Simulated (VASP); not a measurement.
CsI: single point with PBE

The system is CsI.

```xyz
2
Lattice="0.0000 3.9374 3.9374 3.9374 0.0000 3.9374 3.9374 3.9374 0.0000" Properties=species:S:1:pos:R:3 pbc="T T T"
Cs    0.0000    0.0000    0.0000
I     3.9374    3.9374    3.9374
```

| Property | Result |
| --- | --- |
| Program | VASP 6.6.1 |
| Task | single point |
| Functional | PBE |
| Potentials or basis | VASP PAW PBE potentials, release 64 (Cs_sv, I) |
| Cutoff | 500 eV |
| k mesh | 6 × 6 × 6 |
| Occupations | fermi-dirac, width 0.03 eV |
| Spin | no spin polarisation |
| Dipole correction | no |
| Further INCAR settings | ALGO = Normal; EDIFF = 1e-06; NBANDS = 15 |

| Quantity | Value |
| --- | --- |
| Pressure | 0.0 GPa |
| Band gap on the k mesh | 3.85 eV |

Levels at points of the mesh, in eV from the valence-band top:
| k point | band 4 | band 5 | band 6 | band 7 | band 8 | band 9 | band 10 | band 11 | band 12 | band 13 |
| --- | --- | --- | --- | --- | --- | --- | --- | --- | --- | --- |
| (0.00, 0.00, 0.00) | -6.80 | -6.80 | 0.00 | 0.00 | 0.00 | 3.84 | 5.67 | 5.67 | 5.67 | 6.20 |
| (0.50, 0.00, 0.00) | -6.81 | -6.77 | -0.74 | -0.31 | -0.31 | 5.81 | 6.28 | 7.29 | 7.29 | 8.17 |
| (0.50, 0.50, 0.00) | -6.86 | -6.86 | -0.29 | -0.10 | -0.10 | 4.51 | 5.79 | 6.94 | 7.26 | 7.78 |

It took 26 s on 1 thread of AMD EPYC 7R43 64-Core Processor (Zen 3), on a shared host, peak memory 0.23 GiB.

Caveat: spin-orbit coupling is left out, which moves the levels of the heavy elements.
